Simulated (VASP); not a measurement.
# Zr4Cl (C2) in VASP: single point with PBE

Aim: the single point of Zr4Cl with PBE.

Everything below comes from runs of VASP 6.6.1. Logs are shortened: lines on timing, memory, paths and dates and some standing lists are left out, and cuts for length are marked.

**1. The cell of the first run**

It takes space group C2 (No. 5, monoclinic). The conventional cell has a = 8.293 Å, b = 6.245 Å, c = 5.440 Å, α = 90.00°, β = 130.94°, γ = 90.00°. Zr (site symmetry 1) has 2 Cl at 2.72 to 2.73 Å and 11 Zr at 2.75 to 3.35 Å within 3.6 Å. Within 3.6 Å of Zr (site symmetry 1) lie 2 Cl at 2.73 Å and 11 Zr at 2.75 to 3.35 Å. Cl (site symmetry 2) has 8 Zr at 2.72 to 2.73 Å within 3.6 Å.

The cell was generated, and may not be a known phase.

**2. Single point, PBE**

File INCAR:

```
PREC = Accurate
ENCUT = 500
EDIFF = 1E-6
ISMEAR = 0
SIGMA = 0.2
LREAL = F
LASPH = T
NELM = 120
ALGO = Normal
ISIF = 2
LWAVE = F
LCHARG = F
GGA = PE
NBANDS = 36
GGA_COMPAT = F
```

File KPOINTS:

```
regular mesh
0
Gamma
  4 4 3
```

File POSCAR:

```
Zr4Cl
1.0
    4.0832476993     -3.1226745316     -0.7214370943
    4.0832476993      3.1226745316     -0.7214370943
   -2.7954332813      0.0000000000      4.6673107633
Zr Cl
4 1
Direct
    0.8107061288      0.4994660570      0.9045117560
    0.5005339430      0.1892938712      0.0954882440
    0.4994982780      0.8100221550      0.4043287514
    0.1899778450      0.5005017220      0.5956712486
   -0.0007161647      0.0007161647      0.0000000000
```

Potentials or basis: VASP PAW PBE potentials, release 64 (Zr_sv, Cl).

Started as:

```bash
$ cat potpaw_PBE.64/Zr_sv/POTCAR potpaw_PBE.64/Cl/POTCAR > POTCAR
$ mpirun -np 1 vasp_std > vasp.out
```

OUTCAR:

```text
PREC = Accurate
   ENCUT = 500
   EDIFF = 1E-6
   ISMEAR = 0
   LREAL = F
   LASPH = T
   NELM = 120
   ISIF = 2
   GGA = PE

 ion  position               nearest neighbor table
   1  0.811  0.499  0.905-   5 2.72   5 2.73   4 2.75   4 3.19   4 3.20   2 3.34   3 3.34   2 3.34
                             2 3.34   3 3.34   3 3.35   2 3.35   3 3.35
   2  0.501  0.189  0.095-   5 2.72   5 2.73   3 2.75   3 3.19   3 3.20   1 3.34   4 3.34   1 3.34
                             1 3.34   4 3.34   4 3.35   1 3.35   4 3.35
   3  0.499  0.810  0.404-   5 2.73   5 2.73   2 2.75   2 3.19   2 3.20   4 3.34   1 3.34   1 3.34
                             4 3.34   4 3.34   4 3.34   1 3.35   1 3.35
   4  0.190  0.501  0.596-   5 2.73   5 2.73   1 2.75   1 3.19   1 3.20   3 3.34   2 3.34   2 3.34
                             3 3.34   3 3.34   3 3.34   2 3.35   2 3.35
   5  0.999  0.001  0.000-   1 2.72   2 2.72   3 2.73   4 2.73   1 2.73   2 2.73   4 2.73   3 2.73

  LATTYP: Found a base centered monoclinic cell.
 ALAT       =     8.2929809489
 B/A-ratio  =     0.7530885579
 C/A-ratio  =     0.6560278157
 COS(beta)  =    -0.6552520225

  Lattice vectors:

 A1 = (   4.0832476993,  -3.1226745316,  -0.7214370943)
 A2 = (   4.0832476993,   3.1226745316,  -0.7214370943)
 A3 = (  -2.7954332813,   0.0000000000,   4.6673107633)

Analysis of symmetry for initial positions (statically):
=====================================================================
 Subroutine PRICEL returns:
 Original cell was already a primitive cell.

 Routine SETGRP: Setting up the symmetry group for a
 base centered monoclinic supercell.

 Subroutine GETGRP returns: Found  2 space group operations
 (whereof  2 operations were pure point group operations)
 out of a pool of  4 trial point group operations.

The static configuration has the point symmetry C_2 .

Analysis of symmetry for dynamics (positions and initial velocities):
=====================================================================
 Subroutine PRICEL returns:
 Original cell was already a primitive cell.

 Routine SETGRP: Setting up the symmetry group for a
 base centered monoclinic supercell.

 Subroutine GETGRP returns: Found  2 space group operations
 (whereof  2 operations were pure point group operations)
 out of a pool of  4 trial point group operations.

The dynamic configuration has the point symmetry C_2 .

 Subroutine INISYM returns: Found  2 space group operations
 (whereof  2 operations are pure point group operations),
 and found     1 'primitive' translations

----------------------------------------------------------------------------------------

                                     Primitive cell

  volume of cell :     106.4273

  direct lattice vectors                    reciprocal lattice vectors
     4.083247699 -3.122674532 -0.721437094     0.136943115 -0.160119153  0.082020538
     4.083247699  3.122674532 -0.721437094     0.136943115  0.160119153  0.082020538
    -2.795433281  0.000000000  4.667310763     0.042335232  0.000000000  0.239612354

  length of vectors
     5.190807209  5.190807209  5.440426177     0.226094955  0.226094955  0.243323554

  position of ions in fractional coordinates (direct lattice)
     0.810706129  0.499466057  0.904511756
     0.500533943  0.189293871  0.095488244
     0.499498278  0.810022155  0.404328751
     0.189977845  0.500501722  0.595671249
     0.999283835  0.000716165  0.000000000

  ion indices of the primitive-cell ions
   primitive index   ion index
                 1           1
                 2           2
                 3           3
                 4           4
                 5           5

----------------------------------------------------------------------------------------

 KPOINTS: regular mesh

Automatic generation of k-mesh.
 Grid dimensions read from file:
 generate k-points for:    4    4    3

 Generating k-lattice:

  Cartesian coordinates                     Fractional coordinates (reciprocal lattice)
     0.034235779 -0.040029788  0.020505135     0.250000000 -0.000000000  0.000000000
     0.034235779  0.040029788  0.020505135    -0.000000000  0.250000000  0.000000000
     0.014111744  0.000000000  0.079870785    -0.000000000 -0.000000000  0.333333333

  Length of vectors
     0.056523739  0.056523739  0.081107851

  Shift w.r.t. Gamma in fractional coordinates (k-lattice)
     0.000000000  0.000000000  0.000000000

 Subroutine IBZKPT returns following result:
 ===========================================

 Found     17 irreducible k-points:

 Following reciprocal coordinates:
            Coordinates               Weight
  0.000000  0.000000  0.000000      1.000000
  0.250000 -0.000000 -0.000000      4.000000
  0.500000 -0.000000 -0.000000      2.000000
  0.250000  0.250000 -0.000000      2.000000
  0.500000  0.250000 -0.000000      4.000000
 -0.250000  0.250000  0.000000      2.000000
[... 9 lines left out ...]
 -0.250000  0.500000  0.333333      4.000000
 -0.250000 -0.250000  0.333333      2.000000
   k-points           NKPTS =     17   k-points in BZ     NKDIM =     17   number of bands    NBANDS=     36
   number of dos      NEDOS =    301   number of ions     NIONS =      5
   total plane-waves  NPLWV =  64000
   dimension x,y,z NGX =    40 NGY =   40 NGZ =   40
   dimension x,y,z NGXF=    80 NGYF=   80 NGZF=   80
   ions per type =               4   1
   NGX,Y,Z   is equivalent  to a cutoff of  12.81, 12.81, 12.22 a.u.
   NGXF,Y,Z  is equivalent  to a cutoff of  25.62, 25.62, 24.45 a.u.
 SYSTEM =  unknown system
   PREC   = accura    normal or accurate (medium, high low for compatibility)
   ISTART =      0    job   : 0-new  1-cont  2-samecut
   ICHARG =      2    charge: 1-file 2-atom 10-const
   ISPIN  =      1    spin polarized calculation?
   LNONCOLLINEAR =      F non collinear calculations
   LSORBIT =      F    spin-orbit coupling
   LASPH  =      T    aspherical Exc in radial PAW
   ENCUT  =  500.0 eV  36.75 Ry    6.06 a.u.   9.46  9.46  9.92*2*pi/ulx,y,z
   NELM   =    120;   NELMIN=  2; NELMDL= -5     # of ELM steps
   EDIFF  = 0.1E-05   stopping-criterion for ELM
   LREAL  =      F    real-space projection
   EDIFFG = 0.1E-04   stopping-criterion for IOM
   NSW    =      0    number of steps for IOM
   IBRION =     -1    ionic relax: 0-MD 1-quasi-New 2-CG
   NFREE  =      0    steps in history (QN), initial steepest desc. (CG)
   ISIF   =      2    stress and relaxation
   ISYM   =      2    0-nonsym 1-usesym 2-fastsym
   POTIM  = 0.5000    time-step for ionic-motion
   TEBEG  =    0.0;   TEEND  =   0.0 temperature during run
   PSTRESS=    0.0 pullay stress
   NELECT =      55.0000    total number of electrons
   NUPDOWN=      -1.0000    fix difference up-down
   EMIN   =  10.00;   EMAX   =-10.00  energy-range for DOS
   EFERMI =   0.00;   METHOD = LEGACY
   ISMEAR =     0;   SIGMA  =   0.20  broadening in eV -4-tet -1-fermi 0-gaus
   EFERMI_NEDOS =   21; number of points for ismear=-14 and -15
   IALGO  =     38    algorithm
   IMIX   =      4    mixing-type and parameters
     AMIX     =   0.40;   BMIX     =  1.00
     AMIX_MAG =   1.60;   BMIX_MAG =  1.00
  volume/ion in A,a.u.               =      21.29       143.64
  Fermi-wavevector in a.u.,A,eV,Ry     =   1.313746  2.482619 23.482674  1.725928
  Thomas-Fermi vector in A             =   2.444047
   LORBIT       =      0    0 simple, 1 ext, 2 COOP (PROOUT), +10 PAW based schemes
   GGA     = PE    functional components
   LHFCALC =     F    Hartree Fock is set to
   AEXX    =    0.0000 exact exchange contribution
   IVDW    =     0    specifies the selected vdW correction
   LEPSILON=     F    determine dielectric tensor
   LRPA    =     F    only Hartree local field effects (RPA)
 non-spin polarized calculation
 Gauss-broadening in eV      SIGMA  =   0.20
  energy-cutoff  :      500.00
  volume of cell :      106.43
 maximum number of plane-waves:      2741
 NGX is ok and might be reduce to    40

 number of electron      54.9999999 magnetization

 Free energy of the ion-electron system (eV)
  ---------------------------------------------------
  ext. energy  EPLUGINS =         0.00000000
  ---------------------------------------------------
  free energy    TOTEN  =       -37.07410468 eV

  energy without entropy =      -36.99257235  energy(sigma->0) =      -37.03333852

 E-fermi :   9.4801     XC(G=0): -11.1142

 val. band max:        9.4479671000   @ k =   0.2500   0.2500  -0.0000
 cond. band min:       9.4900130757   @ k =  -0.2500   0.0000   0.3333
 fundamental gap:      0.0420459756
 Fermi energy:         9.4800700211

 k-point     1 :       0.0000    0.0000    0.0000
  band No.  band energies     occupation
      1     -39.5645      2.00000
      2     -39.4501      2.00000
      3     -39.3328      2.00000
      4     -39.3321      2.00000
      5     -18.0364      2.00000
      6     -17.9016      2.00000
[... 28 lines left out ...]
     35      11.9271      0.00000
     36      11.9278      0.00000

 k-point     2 :       0.2500   -0.0000   -0.0000
  band No.  band energies     occupation
      1     -39.5434      2.00000
      2     -39.4517      2.00000
      3     -39.3525      2.00000
      4     -39.3325      2.00000
      5     -18.0074      2.00000
      6     -17.9717      2.00000
[... 28 lines left out ...]
     35      12.2205      0.00000
     36      12.6447      0.00000

 k-point     3 :       0.5000   -0.0000   -0.0000
  band No.  band energies     occupation
      1     -39.5202      2.00000
      2     -39.4455      2.00000
      3     -39.3824      2.00000
      4     -39.3326      2.00000
      5     -17.9919      2.00000
      6     -17.8389      2.00000
[... 28 lines left out ...]
     35      11.9238      0.00000
     36      12.2076      0.00000
[... 469 lines left out ...]
 k-point    16 :      -0.2500    0.5000    0.3333
  band No.  band energies     occupation
      1     -39.5086      2.00000
      2     -39.4638      2.00000
      3     -39.3624      2.00000
      4     -39.3461      2.00000
      5     -18.0416      2.00000
      6     -18.0087      2.00000
[... 28 lines left out ...]
     35      11.9469      0.00000
     36      12.2909      0.00000

 k-point    17 :      -0.2500   -0.2500    0.3333
  band No.  band energies     occupation
      1     -39.5337      2.00000
      2     -39.4543      2.00000
      3     -39.3475      2.00000
      4     -39.3449      2.00000
      5     -18.1048      2.00000
      6     -17.9454      2.00000
[... 28 lines left out ...]
     35      11.9051      0.00000
     36      12.0602      0.00000

------------------------ aborting loop because EDIFF is reached ----------------------------------------

  FORCE on cell =-STRESS in cart. coord.  units (eV):
  Direction    XX          YY          ZZ          XY          YZ          ZX
  --------------------------------------------------------------------------------------
  -------------------------------------------------------------------------------------
  Total        0.0661987      0.2466262      0.0632027      0.0000000      0.0000000      0.0064559
  in kB        0.9965684      3.7127574      0.9514654      0.0000000      0.0000000      0.0971879
  external PRESSURE =       1.8869304 kB  Pullay stress =       0.0000000 kB

 VOLUME and BASIS-vectors are now :
 -----------------------------------------------------------------------------
  energy-cutoff  :      500.00
  volume of cell :      106.43
      direct lattice vectors                 reciprocal lattice vectors
     4.083247699 -3.122674532 -0.721437094     0.136943115 -0.160119153  0.082020538
     4.083247699  3.122674532 -0.721437094     0.136943115  0.160119153  0.082020538
    -2.795433281  0.000000000  4.667310763     0.042335232  0.000000000  0.239612354

 POSITION                                       TOTAL-FORCE (eV/Angst)
 -----------------------------------------------------------------------------------
      2.82126     -0.97190      3.27643        -0.007087      0.008094     -0.004600
      2.54981     -0.97190     -0.05199         0.007087      0.008094      0.004600
      4.21682      0.96967      0.94239        -0.006992     -0.008662     -0.000891
      1.15424      0.96967      2.28205         0.006992     -0.008662      0.000891
      4.08325     -3.11820     -0.72144         0.000000      0.001135      0.000000
 -----------------------------------------------------------------------------------
    total drift:                                0.000000      0.000076     -0.000000

  FREE ENERGIE OF THE ION-ELECTRON SYSTEM (eV)
  ---------------------------------------------------
  free  energy   TOTEN  =       -37.0741046817 eV

  energy  without entropy=      -36.9925723497  energy(sigma->0) =      -37.03333852
```

Run time: 66 s. Hardware: 1 thread of Intel Xeon 8481C, shared host; peak memory 0.25 GiB.

What came out:

| Property | Result |
| --- | --- |
| Free energy | -37.0741 eV |
| Pressure | 0.2 GPa |
| Largest force | 0.012 eV/Å |
| Band gap on the k mesh | zero (an odd number of electrons rules out a gap without spin polarisation) |

Forces in eV/Å, atoms in the order of the input:
```
Zr  -0.007  0.008 -0.005
Zr   0.007  0.008  0.005
Zr  -0.007 -0.009 -0.001
Zr   0.007 -0.009  0.001
Cl   0.000  0.001  0.000
```

Caveat: the k points lie up to 0.42 Å⁻¹ apart, too coarse for converged energies and pressures of a metal.

The gap in the log of VASP goes by the Fermi energy; the results here count the filled bands.